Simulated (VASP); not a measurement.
Runs of VASP 6.6.1 on TaN. The structure is that of space group Fm-3m (No. 225), or close to it. The cells are those of the table. 

| level | cell | cutoff (eV) | gap on the mesh (eV) | pressure (GPa) |
| --- | --- | --- | --- | --- |
| r2SCAN | a = 3.085 Å, angles 60.0°, 2 atoms | 660 | none | 10.5 |
| PBEsol | a = 3.159, b = 3.159, c = 3.127 Å, angles 60.3, 60.3, 59.3°, 2 atoms | 600 | none | (a) |
| PBEsol | a = 3.190, b = 3.190, c = 3.127 Å, angles 60.7, 60.7, 58.7°, 2 atoms | 600 | none | -20.0 |
| PBEsol | a = 3.096, b = 3.096, c = 3.127 Å, angles 59.7, 59.7, 60.7°, 2 atoms | 600 | none | (b) |
| r2SCAN | a = 3.063 Å, angles 60.0°, 2 atoms | 660 | none | 19.2 |

Alike in all rows: task single point; potentials or basis VASP PAW PBE potentials, release 64 (Ta_pv, N); no spin polarisation; k mesh 10 × 10 × 10; smearing fermi-dirac 0.05 eV.

Task: Fill in the values left out.

Result: (a) -15.6; (b) -3.1.

Caveats: the PAW data sets were made with another functional, which shifts forces and pressure a little; spin-orbit coupling is left out, which moves the levels of the heavy elements; the cell stands under pressure (at least some runs); the stress differs along the axes, from -21 to -13 GPa (at least some runs); the stress differs along the axes, from -29 to -16 GPa (at least some runs); the stress differs along the axes, from -7 to 4 GPa (at least some runs).

A k mesh can miss the band edges, and the runs leave out spin-orbit coupling on Ta.

A gap of «none» marks levels without a gap at the run's occupations.

Wall-clock times with 2 atoms in the input: PBEsol single point (3 runs), 64 to 73 s each on one MPI rank of AMD EPYC 7R43 (Zen 3); r2SCAN single point (2 runs), 73 to 74 s each on one MPI rank of AMD EPYC 7R13 (Zen 3). Launch command: `mpirun -np 1 vasp_std > vasp.out`. This isn't a like-for-like benchmark. The hosts were shared with other jobs, which can slow a run.
